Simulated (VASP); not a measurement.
# GaAs (F-43m) in VASP: notebook

GaAs is run at these levels: r2SCAN; tasks: single point, relaxation of cell and atoms.

Everything below comes from runs of VASP 6.6.1. Logs are shortened: lines on timing, memory, paths and dates and some standing lists are left out, and cuts for length are marked.

**1. The cell of the first run**

Symmetry: F-43m, No. 216, cubic system. Conventional cell: a = 5.551 Å, b = 5.551 Å, c = 5.551 Å, α = 90.00°, β = 90.00°, γ = 90.00°. Within 3.2 Å of Ga (site symmetry -43m) lie 4 As at 2.40 Å. As (site symmetry -43m) has 4 Ga at 2.40 Å within 3.2 Å.

**2. Single point, r2SCAN (21.38 Å³/atom)**

POSCAR reads:

```
GaAs
1.0
    0.0000000000      2.7753670239      2.7753670239
    2.7753670239      0.0000000000      2.7753670239
    2.7753670239      2.7753670239      0.0000000000
Ga As
1 1
Direct
    0.0000000000      0.0000000000      0.0000000000
    0.2500000000      0.2500000000      0.2500000000
```

INCAR.step1 reads:

```
SYSTEM = GaAs
PREC = Accurate
ENCUT = 550
ISMEAR = 0
SIGMA = 0.02
LREAL = .FALSE.
LASPH = .TRUE.
NELM = 120
NBANDS = 16
GGA = PE
ALGO = Normal
EDIFF = 1E-5
LWAVE = .TRUE.
LCHARG = .FALSE.
GGA_COMPAT = .FALSE.
```

INCAR.step2 reads:

```
SYSTEM = GaAs
PREC = Accurate
ENCUT = 550
EDIFF = 1E-6
ISMEAR = 0
SIGMA = 0.02
LREAL = .FALSE.
LASPH = .TRUE.
NELM = 120
ALGO = Normal
ISIF = 2
LWAVE = .FALSE.
LCHARG = .TRUE.
METAGGA = R2SCAN
LMIXTAU = .TRUE.
LELF = .TRUE.
LVHAR = .TRUE.
NBANDS = 16
ISTART = 1
GGA_COMPAT = .FALSE.
```

KPOINTS reads:

```
Automatic mesh
0
G
  8 8 8
  0 0 0
```

Potentials or basis: VASP PAW PBE potentials, release 64 (Ga_d, As).

The run is started by

```sh
cat potpaw_PBE.64/Ga_d/POTCAR potpaw_PBE.64/As/POTCAR > POTCAR
cp INCAR.step1 INCAR
mpirun -np 1 vasp_std > vasp.out
cp INCAR.step2 INCAR
mpirun -np 1 vasp_std > vasp.out
```

OUTCAR:

```text
SYSTEM = GaAs
   PREC = Accurate
   ENCUT = 550
   EDIFF = 1E-6
   ISMEAR = 0
   LREAL = .FALSE.
   LASPH = .TRUE.
   NELM = 120
   ISIF = 2
   METAGGA = R2SCAN
   ISTART = 1

 ion  position               nearest neighbor table
   1  0.000  0.000  0.000-   2 2.40   2 2.40   2 2.40   2 2.40
   2  0.250  0.250  0.250-   1 2.40   1 2.40   1 2.40   1 2.40

  LATTYP: Found a face centered cubic cell.
 ALAT       =     5.5507340478

  Lattice vectors:

 A1 = (   0.0000000000,   2.7753670239,   2.7753670239)
 A2 = (   2.7753670239,   0.0000000000,   2.7753670239)
 A3 = (   2.7753670239,   2.7753670239,   0.0000000000)

Analysis of symmetry for initial positions (statically):
=====================================================================
 Subroutine PRICEL returns:
 Original cell was already a primitive cell.

 Routine SETGRP: Setting up the symmetry group for a
 face centered cubic supercell.

 Subroutine GETGRP returns: Found 24 space group operations
 (whereof 24 operations were pure point group operations)
 out of a pool of 48 trial point group operations.

The static configuration has the point symmetry T_d .

Analysis of symmetry for dynamics (positions and initial velocities):
=====================================================================
 Subroutine PRICEL returns:
 Original cell was already a primitive cell.

 Routine SETGRP: Setting up the symmetry group for a
 face centered cubic supercell.

 Subroutine GETGRP returns: Found 24 space group operations
 (whereof 24 operations were pure point group operations)
 out of a pool of 48 trial point group operations.

The dynamic configuration has the point symmetry T_d .

 Subroutine INISYM returns: Found 24 space group operations
 (whereof 24 operations are pure point group operations),
 and found     1 'primitive' translations

----------------------------------------------------------------------------------------

                                     Primitive cell

  volume of cell :      42.7554

  direct lattice vectors                    reciprocal lattice vectors
     0.000000000  2.775367024  2.775367024    -0.180156353  0.180156353  0.180156353
     2.775367024  0.000000000  2.775367024     0.180156353 -0.180156353  0.180156353
     2.775367024  2.775367024  0.000000000     0.180156353  0.180156353 -0.180156353

  length of vectors
     3.924961686  3.924961686  3.924961686     0.312039956  0.312039956  0.312039956

  position of ions in fractional coordinates (direct lattice)
     0.000000000  0.000000000  0.000000000
     0.250000000  0.250000000  0.250000000

  ion indices of the primitive-cell ions
   primitive index   ion index
                 1           1
                 2           2

----------------------------------------------------------------------------------------

 KPOINTS: Automatic mesh

Automatic generation of k-mesh.
 Grid dimensions read from file:
 generate k-points for:    8    8    8

 Generating k-lattice:

  Cartesian coordinates                     Fractional coordinates (reciprocal lattice)
    -0.022519544  0.022519544  0.022519544     0.125000000  0.000000000  0.000000000
     0.022519544 -0.022519544  0.022519544     0.000000000  0.125000000  0.000000000
     0.022519544  0.022519544 -0.022519544     0.000000000  0.000000000  0.125000000

  Length of vectors
     0.039004994  0.039004994  0.039004994

  Shift w.r.t. Gamma in fractional coordinates (k-lattice)
     0.000000000  0.000000000  0.000000000

 Subroutine IBZKPT returns following result:
 ===========================================

 Found     29 irreducible k-points:

 Following reciprocal coordinates:
            Coordinates               Weight
  0.000000  0.000000  0.000000      1.000000
  0.125000  0.000000  0.000000      8.000000
  0.250000  0.000000  0.000000      8.000000
  0.375000  0.000000  0.000000      8.000000
  0.500000  0.000000  0.000000      4.000000
  0.125000  0.125000  0.000000      6.000000
[... 16 lines left out ...]
  0.500000  0.250000  0.125000     48.000000
 -0.375000  0.250000  0.125000     24.000000
 [... further k-points ...]
   k-points           NKPTS =     29   k-points in BZ     NKDIM =     29   number of bands    NBANDS=     16
   number of dos      NEDOS =    301   number of ions     NIONS =      2
   total plane-waves  NPLWV =  27000
   dimension x,y,z NGX =    30 NGY =   30 NGZ =   30
   dimension x,y,z NGXF=    60 NGYF=   60 NGZF=   60
   ions per type =               1   1
   NGX,Y,Z   is equivalent  to a cutoff of  12.71, 12.71, 12.71 a.u.
   NGXF,Y,Z  is equivalent  to a cutoff of  25.41, 25.41, 25.41 a.u.
 SYSTEM =  GaAs
   PREC   = accura    normal or accurate (medium, high low for compatibility)
   ISTART =      1    job   : 0-new  1-cont  2-samecut
   ICHARG =      0    charge: 1-file 2-atom 10-const
   ISPIN  =      1    spin polarized calculation?
   LNONCOLLINEAR =      F non collinear calculations
   LSORBIT =      F    spin-orbit coupling
   LASPH  =      T    aspherical Exc in radial PAW
   ENCUT  =  550.0 eV  40.42 Ry    6.36 a.u.   7.51  7.51  7.51*2*pi/ulx,y,z
   NELM   =    120;   NELMIN=  2; NELMDL=  0     # of ELM steps
   EDIFF  = 0.1E-05   stopping-criterion for ELM
   LREAL  =      F    real-space projection
   EDIFFG = 0.1E-04   stopping-criterion for IOM
   NSW    =      0    number of steps for IOM
   IBRION =     -1    ionic relax: 0-MD 1-quasi-New 2-CG
   NFREE  =      0    steps in history (QN), initial steepest desc. (CG)
   ISIF   =      2    stress and relaxation
   ISYM   =      2    0-nonsym 1-usesym 2-fastsym
   POTIM  = 0.5000    time-step for ionic-motion
   TEBEG  =    0.0;   TEEND  =   0.0 temperature during run
   PSTRESS=    0.0 pullay stress
   NELECT =      18.0000    total number of electrons
   NUPDOWN=      -1.0000    fix difference up-down
   EMIN   =  10.00;   EMAX   =-10.00  energy-range for DOS
   EFERMI =   0.00;   METHOD = LEGACY
   ISMEAR =     0;   SIGMA  =   0.02  broadening in eV -4-tet -1-fermi 0-gaus
   EFERMI_NEDOS =   21; number of points for ismear=-14 and -15
   IALGO  =     38    algorithm
   IMIX   =      4    mixing-type and parameters
     AMIX     =   0.40;   BMIX     =  1.00
     AMIX_MAG =   1.60;   BMIX_MAG =  1.00
  volume/ion in A,a.u.               =      21.38       144.26
  Fermi-wavevector in a.u.,A,eV,Ry     =   1.226974  2.318644 20.483087  1.505464
  Thomas-Fermi vector in A             =   2.361954
   LORBIT       =      0    0 simple, 1 ext, 2 COOP (PROOUT), +10 PAW based schemes
   METAGGA = R2SCAN    functional components
   LHFCALC =     F    Hartree Fock is set to
   AEXX    =    0.0000 exact exchange contribution
   IVDW    =     0    specifies the selected vdW correction
   LEPSILON=     F    determine dielectric tensor
   LRPA    =     F    only Hartree local field effects (RPA)
 non-spin polarized calculation
 Gauss-broadening in eV      SIGMA  =   0.02
  energy-cutoff  :      550.00
  volume of cell :       42.76
 maximum number of plane-waves:      1283
   NGX = 15   NGY = 15   NGZ = 15

 number of electron      18.0000012 magnetization

 Free energy of the ion-electron system (eV)
  ---------------------------------------------------
  ext. energy  EPLUGINS =         0.00000000
  ---------------------------------------------------
  free energy    TOTEN  =       -27.00966841 eV

  energy without entropy =      -27.00966841  energy(sigma->0) =      -27.00966841

 E-fermi :   4.3452     XC(G=0): -10.5231

 val. band max:        4.2176173791   @ k =   0.0000   0.0000   0.0000
 cond. band min:       5.6659260102   @ k =   0.0000   0.0000   0.0000
 fundamental gap:      1.4483086311
 Fermi energy:         4.3452269598

 k-point     1 :       0.0000    0.0000    0.0000
  band No.  band energies     occupation
      1     -11.1251      2.00000
      2     -11.1251      2.00000
      3     -11.1251      2.00000
      4     -11.0194      2.00000
      5     -11.0194      2.00000
      6      -9.4182      2.00000
[... 8 lines left out ...]
     15      14.9808      0.00000
     16      14.9808      0.00000

 k-point     2 :       0.1250    0.0000    0.0000
  band No.  band energies     occupation
      1     -11.1459      2.00000
      2     -11.1206      2.00000
      3     -11.1206      2.00000
      4     -11.0197      2.00000
      5     -11.0197      2.00000
      6      -9.2084      2.00000
[... 8 lines left out ...]
     15      14.0889      0.00000
     16      14.0889      0.00000

 k-point     3 :       0.2500    0.0000    0.0000
  band No.  band energies     occupation
      1     -11.1881      2.00000
      2     -11.1105      2.00000
      3     -11.1105      2.00000
      4     -11.0191      2.00000
      5     -11.0191      2.00000
      6      -8.6257      2.00000
[... 8 lines left out ...]
     15      13.8541      0.00000
     16      13.9508      0.00000

 k-point     4 :       0.3750    0.0000    0.0000
  band No.  band energies     occupation
      1     -11.2232      2.00000
      2     -11.1024      2.00000
      3     -11.1024      2.00000
      4     -11.0165      2.00000
      5     -11.0165      2.00000
      6      -7.8398      2.00000
[... 8 lines left out ...]
     15      15.1710      0.00000
     16      15.1710      0.00000
[... 324 lines left out ...]
 k-point    22 :       0.3750    0.2500    0.1250
  band No.  band energies     occupation
      1     -11.2167      2.00000
      2     -11.0985      2.00000
      3     -11.0949      2.00000
      4     -11.0301      2.00000
      5     -11.0129      2.00000
      6      -8.1376      2.00000
[... 8 lines left out ...]
     15      16.0609      0.00000
     16      16.7025      0.00000

 k-point    23 :       0.5000    0.2500    0.1250
  band No.  band energies     occupation
      1     -11.2381      2.00000
      2     -11.0932      2.00000
      3     -11.0863      2.00000
      4     -11.0285      2.00000
      5     -11.0134      2.00000
      6      -7.4081      2.00000
[... 8 lines left out ...]
     15      16.0087      0.00000
     16      17.5050      0.00000

 k-point    24 :      -0.3750    0.2500    0.1250
  band No.  band energies     occupation
      1     -11.2461      2.00000
      2     -11.0920      2.00000
      3     -11.0831      2.00000
      4     -11.0254      2.00000
      5     -11.0151      2.00000
      6      -6.9900      2.00000
[... 8 lines left out ...]
     15      16.7169      0.00000
     16      17.4527      0.00000

 [... further k-points ...]

------------------------ aborting loop because EDIFF is reached ----------------------------------------

  FORCE on cell =-STRESS in cart. coord.  units (eV):
  Direction    XX          YY          ZZ          XY          YZ          ZX
  --------------------------------------------------------------------------------------
  -------------------------------------------------------------------------------------
  Total        1.4120950      1.4120950      1.4120950      0.0000000      0.0000000      0.0000000
  in kB       52.9155410     52.9155410     52.9155410      0.0000000      0.0000000      0.0000000
  external PRESSURE =      52.9155410 kB  Pullay stress =       0.0000000 kB

 VOLUME and BASIS-vectors are now :
 -----------------------------------------------------------------------------
  energy-cutoff  :      550.00
  volume of cell :       42.76
      direct lattice vectors                 reciprocal lattice vectors
     0.000000000  2.775367024  2.775367024    -0.180156353  0.180156353  0.180156353
     2.775367024  0.000000000  2.775367024     0.180156353 -0.180156353  0.180156353
     2.775367024  2.775367024  0.000000000     0.180156353  0.180156353 -0.180156353

 POSITION                                       TOTAL-FORCE (eV/Angst)
 -----------------------------------------------------------------------------------
      0.00000      0.00000      0.00000         0.000000      0.000000      0.000000
      1.38768      1.38768      1.38768        -0.000000     -0.000000     -0.000000
 -----------------------------------------------------------------------------------
    total drift:                               -0.000002     -0.000002     -0.000002

  FREE ENERGIE OF THE ION-ELECTRON SYSTEM (eV)
  ---------------------------------------------------
  free  energy   TOTEN  =       -27.0096684114 eV

  energy  without entropy=      -27.0096684114  energy(sigma->0) =      -27.00966841
```

Run time: 89 s. Hardware: 1 thread of Intel Xeon 8481C, shared host; peak memory 0.18 GiB.

Results:

```yaml
Free_energy: -27.0097 eV
Pressure: 5.3 GPa
Band_gap_on_the_k_mesh: 1.45 eV
```

Caveat: the cell stands under pressure; the PAW data sets were made with another functional, which shifts forces and pressure a little.

(Continued in part 2 of 2.)
